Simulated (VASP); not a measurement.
# Ge2Sb2Te5 (P-3m1) in VASP: phonons with PBE+D3(BJ)

Aim: the phonons of Ge2Sb2Te5 with PBE+D3(BJ).

Everything below comes from runs of VASP 6.6.1. Logs are shortened: lines on timing, memory, paths and dates and some standing lists are left out, and cuts for length are marked.

## (1) The cell of the first run

The structure is trigonal, space group P-3m1 (No. 164). The conventional cell has a = 4.232 Å, b = 4.232 Å, c = 16.852 Å, α = 90.00°, β = 90.00°, γ = 120.00°. Within 3.9 Å of Te (site symmetry -3m) lie 6 Ge at 2.98 Å. Te (site symmetry 3m) has 3 Ge at 2.95 Å and 3 Sb at 3.16 Å within 3.9 Å. Within 3.9 Å of Te (site symmetry 3m) lie 3 Sb at 2.99 Å and 3 Te at 3.62 Å. Ge (site symmetry 3m) has 6 Te at 2.95 to 2.98 Å within 3.9 Å. Sb (site symmetry 3m) has 6 Te at 2.99 to 3.16 Å within 3.9 Å.

## (2) Phonons, PBE+D3(BJ)

INCAR

```
SYSTEM = Ge2Sb2Te5
PREC = Accurate
ENCUT = 520
EDIFF = 1E-8
ISMEAR = 0
SIGMA = 0.03
LREAL = .False.
LASPH = .True.
NELM = 100
ALGO = Normal
ISIF = 2
LWAVE = .False.
LCHARG = .False.
GGA = PE
IVDW = 12
IBRION = 6
NFREE = 2
POTIM = 0.015
NSW = 1
KPAR = 4
```

KPOINTS

```
regular mesh
0
Gamma
  10 10 2
  0 0 0
```

POSCAR

```
Ge2Sb2Te5
1.0
    4.2316749278     -0.0000002887      0.0000000000
   -2.1158372139      3.6647381324      0.0000000000
    0.0000000000      0.0000000000     16.8520163858
Te Ge Sb
5 2 2
Direct
    0.0000000000      1.0000000000      0.0000000000
    0.6666666667      0.3333333333      0.1994372100
    0.3333333333      0.6666666667      0.4209171744
    0.6666666667      0.3333333333      0.5790828256
    0.3333333333      0.6666666667      0.8005627900
    0.3333333333      0.6666666667      0.1008208341
    0.6666666667      0.3333333333      0.8991791659
    1.0000000000      1.0000000000      0.3183541986
    1.0000000000      0.0000000000      0.6816458014
```

Potentials or basis: VASP PAW PBE potentials, release 64 (Te, Ge_d, Sb).

On the command line:

```
cat potpaw_PBE.64/Te/POTCAR potpaw_PBE.64/Ge_d/POTCAR potpaw_PBE.64/Sb/POTCAR > POTCAR
mpirun -np 4 vasp_std > vasp.out
```

OUTCAR:

```text
SYSTEM = Ge2Sb2Te5
   PREC = Accurate
   ENCUT = 520
   EDIFF = 1E-8
   ISMEAR = 0
   LREAL = .False.
   LASPH = .True.
   NELM = 100
   ISIF = 2
   GGA = PE
   IVDW = 12
   IBRION = 6
   NFREE = 2
   POTIM = 0.015
   NSW = 1
 IVDW          = 12

 ion  position               nearest neighbor table
   1  0.000  0.000  0.000-   6 2.98   7 2.98   7 2.98   6 2.98   7 2.98   6 2.98
   2  0.667  0.333  0.199-   6 2.95   6 2.95   6 2.95   8 3.16   8 3.16   8 3.16
   3  0.333  0.667  0.421-   8 2.99   8 2.99   8 2.99   4 3.62   4 3.62   4 3.62
   4  0.667  0.333  0.579-   9 2.99   9 2.99   9 2.99   3 3.62   3 3.62   3 3.62
   5  0.333  0.667  0.801-   7 2.95   7 2.95   7 2.95   9 3.16   9 3.16   9 3.16
   6  0.333  0.667  0.101-   2 2.95   2 2.95   2 2.95   1 2.98   1 2.98   1 2.98
   7  0.667  0.333  0.899-   5 2.95   5 2.95   5 2.95   1 2.98   1 2.98   1 2.98
   8  0.000  0.000  0.318-   3 2.99   3 2.99   3 2.99   2 3.16   2 3.16   2 3.16
   9  0.000  0.000  0.682-   4 2.99   4 2.99   4 2.99   5 3.16   5 3.16   5 3.16

  LATTYP: Found a hexagonal cell.
 ALAT       =     4.2316749278
 C/A-ratio  =     3.9823513557

  Lattice vectors:

 A1 = (   4.2316749278,  -0.0000002887,   0.0000000000)
 A2 = (  -2.1158372139,   3.6647381324,   0.0000000000)
 A3 = (   0.0000000000,   0.0000000000,  16.8520163858)

Analysis of symmetry for initial positions (statically):
=====================================================================
 Subroutine PRICEL returns:
 Original cell was already a primitive cell.

 Routine SETGRP: Setting up the symmetry group for a
 hexagonal supercell.

 Subroutine GETGRP returns: Found 12 space group operations
 (whereof 12 operations were pure point group operations)
 out of a pool of 24 trial point group operations.

The static configuration has the point symmetry D_3d.

Analysis of symmetry for dynamics (positions and initial velocities):
=====================================================================
 Subroutine PRICEL returns:
 Original cell was already a primitive cell.

 Routine SETGRP: Setting up the symmetry group for a
 hexagonal supercell.

 Subroutine GETGRP returns: Found 12 space group operations
 (whereof 12 operations were pure point group operations)
 out of a pool of 24 trial point group operations.

The dynamic configuration has the point symmetry D_3d.

 Subroutine INISYM returns: Found 12 space group operations
 (whereof 12 operations are pure point group operations),
 and found     1 'primitive' translations

----------------------------------------------------------------------------------------

                                     Primitive cell

  volume of cell :     261.3407

  direct lattice vectors                    reciprocal lattice vectors
     4.231674928 -0.000000289  0.000000000     0.236313057  0.136435386  0.000000000
    -2.115837214  3.664738132  0.000000000     0.000000019  0.272870804  0.000000000
     0.000000000  0.000000000 16.852016386     0.000000000  0.000000000  0.059340080

  length of vectors
     4.231674928  4.231674928 16.852016386     0.272870804  0.272870804  0.059340080

  position of ions in fractional coordinates (direct lattice)
     0.000000000  0.000000000  0.000000000
     0.666666667  0.333333333  0.199437210
     0.333333333  0.666666667  0.420917174
     0.666666667  0.333333333  0.579082826
     0.333333333  0.666666667  0.800562790
     0.333333333  0.666666667  0.100820834
     0.666666667  0.333333333  0.899179166
     0.000000000  0.000000000  0.318354199
     0.000000000  0.000000000  0.681645801

  ion indices of the primitive-cell ions
   primitive index   ion index
                 1           1
                 2           2
                 3           3
[... 67 lines left out ...]
   NGXF,Y,Z  is equivalent  to a cutoff of  25.14, 25.14, 24.86 a.u.
 SYSTEM =  Ge2Sb2Te5
   PREC   = accura    normal or accurate (medium, high low for compatibility)
   ISTART =      0    job   : 0-new  1-cont  2-samecut
   ICHARG =      2    charge: 1-file 2-atom 10-const
   ISPIN  =      1    spin polarized calculation?
   LNONCOLLINEAR =      F non collinear calculations
   LSORBIT =      F    spin-orbit coupling
   LASPH  =      T    aspherical Exc in radial PAW
   ENCUT  =  520.0 eV  38.22 Ry    6.18 a.u.   7.87  7.87 31.33*2*pi/ulx,y,z
   NELM   =    100;   NELMIN=  2; NELMDL= -5     # of ELM steps
   EDIFF  = 0.1E-07   stopping-criterion for ELM
   LREAL  =      F    real-space projection
   EDIFFG = 0.1E-06   stopping-criterion for IOM
   NSW    =    145    number of steps for IOM
   IBRION =      6    ionic relax: 0-MD 1-quasi-New 2-CG
   NFREE  =      2    steps in history (QN), initial steepest desc. (CG)
   ISIF   =      2    stress and relaxation
   ISYM   =      2    0-nonsym 1-usesym 2-fastsym
   POTIM  = 0.0150    time-step for ionic-motion
   TEBEG  =    0.0;   TEEND  =   0.0 temperature during run
   PSTRESS=    0.0 pullay stress
   NELECT =      68.0000    total number of electrons
   NUPDOWN=      -1.0000    fix difference up-down
   EMIN   =  10.00;   EMAX   =-10.00  energy-range for DOS
   EFERMI =   0.00;   METHOD = LEGACY
   ISMEAR =     0;   SIGMA  =   0.03  broadening in eV -4-tet -1-fermi 0-gaus
   EFERMI_NEDOS =   21; number of points for ismear=-14 and -15
   IALGO  =     38    algorithm
   IMIX   =      4    mixing-type and parameters
     AMIX     =   0.40;   BMIX     =  1.00
     AMIX_MAG =   1.60;   BMIX_MAG =  1.00
  volume/ion in A,a.u.               =      29.04       195.96
  Fermi-wavevector in a.u.,A,eV,Ry     =   1.045142  1.975033 14.861950  1.092322
  Thomas-Fermi vector in A             =   2.179925
   LORBIT       =      0    0 simple, 1 ext, 2 COOP (PROOUT), +10 PAW based schemes
   GGA     = PE    functional components
   LHFCALC =     F    Hartree Fock is set to
   AEXX    =    0.0000 exact exchange contribution
   IVDW    =    12    specifies the selected vdW correction
   LEPSILON=     F    determine dielectric tensor
   LRPA    =     F    only Hartree local field effects (RPA)
 finite differences with symmetry
 non-spin polarized calculation
 Gauss-broadening in eV      SIGMA  =   0.03
  energy-cutoff  :      520.00
  volume of cell :      261.34
 maximum number of plane-waves:      7080
 NGX is ok and might be reduce to    32

--------------------------------------- Ionic step        1  -------------------------------------------

 number of electron      67.9999996 magnetization

 Free energy of the ion-electron system (eV)
  ---------------------------------------------------
  ext. energy  EPLUGINS =         0.00000000
  ---------------------------------------------------
  free energy    TOTEN  =       -33.87550691 eV

  energy without entropy =      -33.87549702  energy(sigma->0) =      -33.87550197

------------------------ aborting loop because EDIFF is reached ----------------------------------------

 Edisp (eV)   -3.89282

 E8    (eV) :    -1.7871
[... 126 lines left out ...]
  FREE ENERGIE OF THE ION-ELECTRON SYSTEM (eV)
  ---------------------------------------------------
  free  energy   TOTEN  =       -37.7679648442 eV

  energy  without entropy=      -37.7679551136  energy(sigma->0) =      -37.76795998

[... ionic steps 4 to 18 ...]

--------------------------------------- Ionic step       19  -------------------------------------------

 number of electron      67.9999997 magnetization

------------------------ aborting loop because EDIFF is reached ----------------------------------------
[... 89 lines left out ...]
--------------------------------------- Ionic step       21  -------------------------------------------

 number of electron      67.9999997 magnetization

 Free energy of the ion-electron system (eV)
  ---------------------------------------------------
  ext. energy  EPLUGINS =         0.00000000
  ---------------------------------------------------
  free energy    TOTEN  =       -33.87480188 eV

  energy without entropy =      -33.87479088  energy(sigma->0) =      -33.87479638

 E-fermi :   6.9119     XC(G=0):  -9.6237

 val. band max:        6.8619186367   @ k =   0.0000   0.0000   0.0000
 cond. band min:       6.9671000031   @ k =   0.0000   0.0000   0.0000
 fundamental gap:      0.1051813664
 Fermi energy:         6.9118874651

 k-point     1 :       0.0000    0.0000    0.0000
  band No.  band energies     occupation
      1     -18.2068      2.00000
      2     -18.2068      2.00000
      3     -18.2041      2.00000
      4     -18.2041      2.00000
      5     -18.2004      2.00000
      6     -18.1994      2.00000
[... 1021 lines left out ...]
     39       8.3618      0.00000
     40       8.9815      0.00000

 [... further k-points ...]

------------------------ aborting loop because EDIFF is reached ----------------------------------------

 Edisp (eV)   -3.89299

 E8    (eV) :    -1.7872
[... 32 lines left out ...]
  FREE ENERGIE OF THE ION-ELECTRON SYSTEM (eV)
  ---------------------------------------------------
  free  energy   TOTEN  =       -37.7677888341 eV

  energy  without entropy=      -37.7677778324  energy(sigma->0) =      -37.76778333

 INTERNAL STRAIN TENSORS FROM DISPLACED ATOMS
 ============================================

 INTERNAL STRAIN TENSOR FOR ION    1 for displacements in x,y,z  (eV/Angst):
          X           Y           Z          XY          YZ          ZX
  --------------------------------------------------------------------------------
  x     0.00000     0.00000     0.00000     0.00000     0.00000     0.00000
  y     0.00000     0.00000     0.00000     0.00000     0.00000     0.00000
  z     0.00000     0.00000     0.00000     0.00000     0.00000     0.00000

 INTERNAL STRAIN TENSOR FOR ION    9 for displacements in x,y,z  (eV/Angst):
          X           Y           Z          XY          YZ          ZX
  --------------------------------------------------------------------------------
  x     0.00000    -0.00000     0.00000     0.86664     0.00000    -2.33940
  y     0.86664    -0.86664    -0.00000    -0.00000    -2.33940     0.00000
  z    -2.73562    -2.73562    -3.80342     0.00000     0.00000     0.00000

 Eigenvectors and eigenvalues of the dynamical matrix
   1 f  =    5.129778 THz    32.231345 2PiTHz  171.110972 cm-1    21.215047 meV
   2 f  =    5.120060 THz    32.170286 2PiTHz  170.786820 cm-1    21.174857 meV
   3 f  =    4.865531 THz    30.571032 2PiTHz  162.296638 cm-1    20.122209 meV
   4 f  =    3.647649 THz    22.918854 2PiTHz  121.672470 cm-1    15.085457 meV
   5 f  =    3.647649 THz    22.918854 2PiTHz  121.672470 cm-1    15.085457 meV
   6 f  =    3.590012 THz    22.556713 2PiTHz  119.749922 cm-1    14.847091 meV
[... 16 lines left out ...]
  23 f  =    0.400725 THz     2.517828 2PiTHz   13.366740 cm-1     1.657264 meV
  24 f  =    0.400725 THz     2.517828 2PiTHz   13.366740 cm-1     1.657264 meV
  25 f/i=    0.004055 THz     0.025481 2PiTHz    0.135276 cm-1     0.016772 meV
  26 f/i=    0.050666 THz     0.318346 2PiTHz    1.690046 cm-1     0.209539 meV
  27 f/i=    0.050666 THz     0.318346 2PiTHz    1.690046 cm-1     0.209539 meV

 ELASTIC MODULI CONTR FROM IONIC RELAXATION (kBar)
 Direction    XX          YY          ZZ          XY          YZ          ZX
 --------------------------------------------------------------------------------
 XX         -97.9683    -11.9725   -119.7825      0.0000     98.2355      0.0000
 YY         -11.9725    -97.9683   -119.7825      0.0000    -98.2355     -0.0000
 ZZ        -119.7825   -119.7825   -282.0511      0.0000     -0.0000     -0.0000
 XY           0.0000      0.0000      0.0000    -42.9979     -0.0000     98.2354
 YZ          98.2355    -98.2355     -0.0000     -0.0000   -227.3041      0.0000
 ZX           0.0000     -0.0000     -0.0000     98.2354      0.0000   -227.3039
 --------------------------------------------------------------------------------
```

Wall time 26 min (4 MPI ranks of Intel Xeon 6975P-C (Granite Rapids), shared host); peak memory 1.6 GiB.

What came out:

| Property | Result |
| --- | --- |
| Highest phonon frequency at Γ, LO-TO splitting left out | 171 cm⁻¹ |
| Dispersion energy per atom | -0.433 eV |

Phonon frequencies in cm⁻¹ (negative: imaginary):
| q point | frequencies |
| --- | --- |
| (0.000, 0.000, 0.000) | -2 -2 0 13 13 33 33 47 53 53 67 80 80 101 104 106 106 109 109 115 115 120 122 122 162 171 171 |

Caveat: spin-orbit coupling is left out, which moves the levels of the heavy elements.
